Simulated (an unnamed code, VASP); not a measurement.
# Rh in VASP and in the unnamed code

INCAR

```
SYSTEM = Rh
PREC     = Accurate       ! precision mode
ENCUT    = 600            ! plane-wave cutoff, eV
EDIFF    = 1E-6           ! SCF threshold, eV
ISMEAR   = 0              ! smearing method
SIGMA    = 0.1            ! smearing width, eV
LREAL    = .FALSE.        ! projectors in reciprocal space
LASPH    = .TRUE.         ! aspherical terms in the spheres
NELM     = 80             ! most SCF steps
ALGO     = Normal         ! electronic algorithm
ISIF     = 3              ! what is computed and relaxed
LWAVE    = .FALSE.        ! write WAVECAR
LCHARG   = .FALSE.        ! write CHGCAR
GGA      = PE             ! functional
IBRION   = 2              ! ionic algorithm
NSW      = 90             ! ionic steps
EDIFFG   = -0.04          ! ionic threshold
```

The input KPOINTS:

```
Automatic mesh
0
G
  6 6 4
  0 0 0
```

POSCAR

```
Rh
1.0
    3.4957812122      0.0000000000      0.0000000000
   -1.7478906061      3.0274353358      0.0000000000
    0.0000000000      0.0000000000      3.9727945410
Rh
3
Direct
    0.2170000000      0.0000000000      0.1666666667
    0.0000000000      0.2170000000      0.8333333333
    0.7830000000      0.7830000000      0.5000000000
```

Input for the unnamed code:

```yaml
crystal:
  lattice:
    - [3.4957812122, 0.0, 0.0]
    - [-1.7478906061, 3.0274353358, 0.0]
    - [0.0, 0.0, 3.972794541]
  atoms:
    - { symbol: Rh, position: [0.217, 0.0, 0.1666666667] }
    - { symbol: Rh, position: [0.0, 0.217, 0.8333333333] }
    - { symbol: Rh, position: [0.783, 0.783, 0.5] }
basis:
  ecutwfc: 420
kpoints:
  mp_grid: { grid: [6, 6, 4] }
hamiltonian:
  xc: pbe
scf:
  occupations: { method: gaussian, width: 0.1 }
  lower_state_search: "off"
output:
  forces: true
  stress: true
  eigenvalues: true
relax:
  adjacent_minimum: "off"
  f_tol: 0.04
  max_steps: 70
  cell: { stress_tol: 0.4 }
```

Alike in both runs: task relaxation of cell and atoms; functional PBE; k mesh 6 × 6 × 4; occupations gaussian, width 0.1 eV; no spin polarisation.

|  | VASP | unnamed code |
| --- | --- | --- |
| version | VASP 6.6.1 | unnamed code |
| potentials or method | VASP PAW PBE potentials, release 64 (Rh_pv), cutoff 600 eV | scalar-relativistic, plane waves, PAW |
| valence electrons in the cell | 45 | 51 |

```csv
,VASP,unnamed code,unnamed code less VASP
"gap on the k mesh at the Fermi level, each at its own relaxed structure (eV)",none,none,-
relaxed volume (Å³/atom),16.29,16.28,-0.002
relaxed cell length with the largest relative difference (Å),4.303,4.283,-0.0202
```

A gap of «none» marks a metal or a gap that the smearing closes. VASP's potentials hold 45 valence electrons a cell and the unnamed code's 51, so a difference there can come from the potentials and not from the codes.

The k mesh is coarse, so the values compare programs but aren't converged. Noted on VASP's run: the volume moved by over 15 %.
